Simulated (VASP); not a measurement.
# CsPbBr3 (Pm-3m) in VASP: single point with PBEsol

Aim: the single point of CsPbBr3 with PBEsol.

Everything below comes from runs of VASP 6.6.1. Logs are shortened: lines on timing, memory, paths and dates and some standing lists are left out, and cuts for length are marked.

### 1 The cell of the first run

It takes space group Pm-3m (No. 221, cubic). Conventional cell: a = 5.649 Å, b = 5.649 Å, c = 5.649 Å, α = 90.00°, β = 90.00°, γ = 90.00°. Pb (site symmetry m-3m) has 6 Br at 2.82 Å within 3.7 Å. Cs (site symmetry m-3m) has 12 Br at 3.99 Å and 8 Pb at 4.89 Å within 5.2 Å. Within 3.7 Å of Br (site symmetry 4/mmm) lie 2 Pb at 2.82 Å.

### 2 Single point, PBEsol

File INCAR:

```
SYSTEM = CsPbBr3
  PREC = Accurate
  ENCUT = 500
  EDIFF = 1E-6
  ISMEAR = -1
  SIGMA = 0.1
  LREAL = .False.
  LASPH = .True.
  NELM = 120
  ALGO = Normal
  ISIF = 2
  LWAVE = .False.
  LCHARG = .False.
  GGA = PS
  NBANDS = 30
  GGA_COMPAT = .False.
```

File KPOINTS:

```
regular mesh
0
Gamma
  5 5 5
  0 0 0
```

File POSCAR:

```
CsPbBr3
1.0
    5.6493560000      0.0000000000      0.0000000000
    0.0000000000      5.6493560000      0.0000000000
    0.0000000000      0.0000000000      5.6493560000
Pb Cs Br
1 1 3
Direct
    0.5000000000      0.5000000000      0.5000000000
    0.0000000000      0.0000000000      0.0000000000
    0.0000000000      0.5000000000      0.5000000000
    0.5000000000      0.0000000000      0.5000000000
    0.5000000000      0.5000000000      0.0000000000
```

Potentials or basis: VASP PAW PBE potentials, release 64 (Pb_d, Cs_sv, Br).

The run is started by

```sh
> cat potpaw_PBE.64/Pb_d/POTCAR potpaw_PBE.64/Cs_sv/POTCAR potpaw_PBE.64/Br/POTCAR > POTCAR
> mpirun -np 1 vasp_std > vasp.out
```

OUTCAR:

```text
SYSTEM = CsPbBr3
   PREC = Accurate
   ENCUT = 500
   EDIFF = 1E-6
   ISMEAR = -1
   LREAL = .False.
   LASPH = .True.
   NELM = 120
   ISIF = 2
   GGA = PS

 ion  position               nearest neighbor table
   1  0.500  0.500  0.500-   3 2.82   4 2.82   5 2.82   5 2.82   4 2.82   3 2.82
   2  0.000  0.000  0.000-
   3  0.000  0.500  0.500-   1 2.82   1 2.82
   4  0.500  0.000  0.500-   1 2.82   1 2.82
   5  0.500  0.500  0.000-   1 2.82   1 2.82

  LATTYP: Found a simple cubic cell.
 ALAT       =     5.6493560000

  Lattice vectors:

 A1 = (   5.6493560000,   0.0000000000,   0.0000000000)
 A2 = (   0.0000000000,   5.6493560000,   0.0000000000)
 A3 = (   0.0000000000,   0.0000000000,   5.6493560000)

Analysis of symmetry for initial positions (statically):
=====================================================================
 Subroutine PRICEL returns:
 Original cell was already a primitive cell.

 Routine SETGRP: Setting up the symmetry group for a
 simple cubic supercell.

 Subroutine GETGRP returns: Found 48 space group operations
 (whereof 48 operations were pure point group operations)
 out of a pool of 48 trial point group operations.

The static configuration has the point symmetry O_h .

Analysis of symmetry for dynamics (positions and initial velocities):
=====================================================================
 Subroutine PRICEL returns:
 Original cell was already a primitive cell.

 Routine SETGRP: Setting up the symmetry group for a
 simple cubic supercell.

 Subroutine GETGRP returns: Found 48 space group operations
 (whereof 48 operations were pure point group operations)
 out of a pool of 48 trial point group operations.

The dynamic configuration has the point symmetry O_h .

 Subroutine INISYM returns: Found 48 space group operations
 (whereof 48 operations are pure point group operations),
 and found     1 'primitive' translations

----------------------------------------------------------------------------------------

                                     Primitive cell

  volume of cell :     180.3005

  direct lattice vectors                    reciprocal lattice vectors
     5.649356000  0.000000000  0.000000000     0.177011327  0.000000000  0.000000000
     0.000000000  5.649356000  0.000000000     0.000000000  0.177011327  0.000000000
     0.000000000  0.000000000  5.649356000     0.000000000  0.000000000  0.177011327

  length of vectors
     5.649356000  5.649356000  5.649356000     0.177011327  0.177011327  0.177011327

  position of ions in fractional coordinates (direct lattice)
     0.500000000  0.500000000  0.500000000
     0.000000000  0.000000000  0.000000000
     0.000000000  0.500000000  0.500000000
     0.500000000  0.000000000  0.500000000
     0.500000000  0.500000000  0.000000000

  ion indices of the primitive-cell ions
   primitive index   ion index
                 1           1
                 2           2
                 3           3
                 4           4
                 5           5

----------------------------------------------------------------------------------------

 KPOINTS: regular mesh

Automatic generation of k-mesh.
 Grid dimensions read from file:
 generate k-points for:    5    5    5

 Generating k-lattice:

  Cartesian coordinates                     Fractional coordinates (reciprocal lattice)
     0.035402265  0.000000000  0.000000000     0.200000000  0.000000000  0.000000000
     0.000000000  0.035402265  0.000000000     0.000000000  0.200000000  0.000000000
     0.000000000  0.000000000  0.035402265     0.000000000  0.000000000  0.200000000

  Length of vectors
     0.035402265  0.035402265  0.035402265

  Shift w.r.t. Gamma in fractional coordinates (k-lattice)
     0.000000000  0.000000000  0.000000000

 Subroutine IBZKPT returns following result:
 ===========================================

 Found     10 irreducible k-points:

 Following reciprocal coordinates:
            Coordinates               Weight
  0.000000  0.000000  0.000000      1.000000
  0.200000  0.000000  0.000000      6.000000
  0.400000  0.000000  0.000000      6.000000
  0.200000  0.200000  0.000000     12.000000
  0.400000  0.200000  0.000000     24.000000
  0.400000  0.400000  0.000000     12.000000
  0.200000  0.200000  0.200000      8.000000
  0.400000  0.200000  0.200000     24.000000
  0.400000  0.400000  0.200000     24.000000
  0.400000  0.400000  0.400000      8.000000
   k-points           NKPTS =     10   k-points in BZ     NKDIM =     10   number of bands    NBANDS=     30
   number of dos      NEDOS =    301   number of ions     NIONS =      5
   total plane-waves  NPLWV =  74088
   dimension x,y,z NGX =    42 NGY =   42 NGZ =   42
   dimension x,y,z NGXF=    84 NGYF=   84 NGZF=   84
   ions per type =               1   1   3
   NGX,Y,Z   is equivalent  to a cutoff of  12.36, 12.36, 12.36 a.u.
   NGXF,Y,Z  is equivalent  to a cutoff of  24.72, 24.72, 24.72 a.u.
 SYSTEM =  CsPbBr3
   PREC   = accura    normal or accurate (medium, high low for compatibility)
   ISTART =      0    job   : 0-new  1-cont  2-samecut
   ICHARG =      2    charge: 1-file 2-atom 10-const
   ISPIN  =      1    spin polarized calculation?
   LNONCOLLINEAR =      F non collinear calculations
   LSORBIT =      F    spin-orbit coupling
   LASPH  =      T    aspherical Exc in radial PAW
   ENCUT  =  500.0 eV  36.75 Ry    6.06 a.u.  10.30 10.30 10.30*2*pi/ulx,y,z
   NELM   =    120;   NELMIN=  2; NELMDL= -5     # of ELM steps
   EDIFF  = 0.1E-05   stopping-criterion for ELM
   LREAL  =      F    real-space projection
   EDIFFG = 0.1E-04   stopping-criterion for IOM
   NSW    =      0    number of steps for IOM
   IBRION =     -1    ionic relax: 0-MD 1-quasi-New 2-CG
   NFREE  =      0    steps in history (QN), initial steepest desc. (CG)
   ISIF   =      2    stress and relaxation
   ISYM   =      2    0-nonsym 1-usesym 2-fastsym
   POTIM  = 0.5000    time-step for ionic-motion
   TEBEG  =    0.0;   TEEND  =   0.0 temperature during run
   PSTRESS=    0.0 pullay stress
   NELECT =      44.0000    total number of electrons
   NUPDOWN=      -1.0000    fix difference up-down
   EMIN   =  10.00;   EMAX   =-10.00  energy-range for DOS
   EFERMI =   0.00;   METHOD = LEGACY
   ISMEAR =    -1;   SIGMA  =   0.10  broadening in eV -4-tet -1-fermi 0-gaus
   EFERMI_NEDOS =   21; number of points for ismear=-14 and -15
   IALGO  =     38    algorithm
   IMIX   =      4    mixing-type and parameters
     AMIX     =   0.40;   BMIX     =  1.00
     AMIX_MAG =   1.60;   BMIX_MAG =  1.00
  volume/ion in A,a.u.               =      36.06       243.35
  Fermi-wavevector in a.u.,A,eV,Ry     =   1.023042  1.933269 14.240060  1.046615
  Thomas-Fermi vector in A             =   2.156754
   LORBIT       =      0    0 simple, 1 ext, 2 COOP (PROOUT), +10 PAW based schemes
   GGA     = PS    functional components
   LHFCALC =     F    Hartree Fock is set to
   AEXX    =    0.0000 exact exchange contribution
   IVDW    =     0    specifies the selected vdW correction
   LEPSILON=     F    determine dielectric tensor
   LRPA    =     F    only Hartree local field effects (RPA)
 non-spin polarized calculation
  energy-cutoff  :      500.00
  volume of cell :      180.30
 maximum number of plane-waves:      4625
 NGX is ok and might be reduce to    42

 number of electron      44.0000002 magnetization

 Free energy of the ion-electron system (eV)
  ---------------------------------------------------
  ext. energy  EPLUGINS =         0.00000000
  ---------------------------------------------------
  free energy    TOTEN  =       -16.62698036 eV

  energy without entropy =      -16.62697670  energy(sigma->0) =      -16.62697853

 E-fermi :   2.9081     XC(G=0):  -8.3301

 val. band max:        1.7621650009   @ k =   0.4000   0.4000   0.4000
 cond. band min:       4.1270726865   @ k =   0.4000   0.4000   0.4000
 fundamental gap:      2.3649076856
 Fermi energy:         2.9080689897

 k-point     1 :       0.0000    0.0000    0.0000
  band No.  band energies     occupation
      1     -19.3986      2.00000
      2     -14.7887      2.00000
      3     -14.7887      2.00000
      4     -14.4596      2.00000
      5     -14.4596      2.00000
      6     -14.4596      2.00000
[... 22 lines left out ...]
     29       8.8613      0.00000
     30       8.8613      0.00000

 k-point     2 :       0.2000    0.0000    0.0000
  band No.  band energies     occupation
      1     -19.3977      2.00000
      2     -14.7886      2.00000
      3     -14.7471      2.00000
      4     -14.4604      2.00000
      5     -14.4604      2.00000
      6     -14.4596      2.00000
[... 22 lines left out ...]
     29       7.4642      0.00000
     30       8.6285      0.00000

 k-point     3 :       0.4000    0.0000    0.0000
  band No.  band energies     occupation
      1     -19.3964      2.00000
      2     -14.7884      2.00000
      3     -14.6777      2.00000
      4     -14.4616      2.00000
      5     -14.4616      2.00000
      6     -14.4596      2.00000
[... 22 lines left out ...]
     29       7.6158      0.00000
     30       8.2645      0.00000

 k-point     4 :       0.2000    0.2000    0.0000
  band No.  band energies     occupation
      1     -19.3970      2.00000
      2     -14.7686      2.00000
      3     -14.7233      2.00000
      4     -14.4611      2.00000
      5     -14.4604      2.00000
      6     -14.4604      2.00000
[... 154 lines left out ...]
     29       7.9495      0.00000
     30       8.1548      0.00000

 k-point     9 :       0.4000    0.4000    0.2000
  band No.  band energies     occupation
      1     -19.3940      2.00000
      2     -14.6871      2.00000
      3     -14.5967      2.00000
      4     -14.4635      2.00000
      5     -14.4623      2.00000
      6     -14.4623      2.00000
[... 22 lines left out ...]
     29       7.7669      0.00000
     30       8.0018      0.00000

 k-point    10 :       0.4000    0.4000    0.4000
  band No.  band energies     occupation
      1     -19.3931      2.00000
      2     -14.5967      2.00000
      3     -14.5967      2.00000
      4     -14.4636      2.00000
      5     -14.4636      2.00000
      6     -14.4635      2.00000
[... 22 lines left out ...]
     29       7.3247      0.00000
     30       8.3381      0.00000

------------------------ aborting loop because EDIFF is reached ----------------------------------------

  FORCE on cell =-STRESS in cart. coord.  units (eV):
  Direction    XX          YY          ZZ          XY          YZ          ZX
  --------------------------------------------------------------------------------------
  -------------------------------------------------------------------------------------
  Total        3.5690764      3.5690764      3.5690764     -0.0000000      0.0000000     -0.0000000
  in kB       31.7153566     31.7153566     31.7153566     -0.0000000      0.0000000     -0.0000000
  external PRESSURE =      31.7153566 kB  Pullay stress =       0.0000000 kB

 VOLUME and BASIS-vectors are now :
 -----------------------------------------------------------------------------
  energy-cutoff  :      500.00
  volume of cell :      180.30
      direct lattice vectors                 reciprocal lattice vectors
     5.649356000  0.000000000  0.000000000     0.177011327  0.000000000  0.000000000
     0.000000000  5.649356000  0.000000000     0.000000000  0.177011327  0.000000000
     0.000000000  0.000000000  5.649356000     0.000000000  0.000000000  0.177011327

 POSITION                                       TOTAL-FORCE (eV/Angst)
 -----------------------------------------------------------------------------------
      2.82468      2.82468      2.82468         0.000000      0.000000      0.000000
      0.00000      0.00000      0.00000         0.000000      0.000000      0.000000
      0.00000      2.82468      2.82468         0.000000      0.000000      0.000000
      2.82468      0.00000      2.82468         0.000000      0.000000      0.000000
      2.82468      2.82468      0.00000         0.000000      0.000000      0.000000
 -----------------------------------------------------------------------------------
    total drift:                                0.000000     -0.000000     -0.000000

  FREE ENERGIE OF THE ION-ELECTRON SYSTEM (eV)
  ---------------------------------------------------
  free  energy   TOTEN  =       -16.6269803575 eV

  energy  without entropy=      -16.6269767037  energy(sigma->0) =      -16.62697853
```

It took 57 s on 1 thread of Intel Xeon 8481C, shared host; peak memory 0.28 GiB.

Results:

| Property | Result |
| --- | --- |
| Free energy | -16.6270 eV |
| Pressure | 3.2 GPa |
| Band gap on the k mesh | 2.36 eV |

Levels at points of the mesh, in eV from the valence-band top:
```
           k point  band 19  band 20  band 21  band 22  band 23  band 24  band 25  band 26
(0.00, 0.00, 0.00)    -2.17    -1.99    -1.99    -1.99     3.13     4.03     4.03     4.83
```

Caveat: the cell stands under pressure; the PAW data sets were made with another functional, which shifts forces and pressure a little; spin-orbit coupling is left out, which moves the levels of the heavy elements; an odd mesh through Γ misses points on the zone boundary, where band edges can lie.
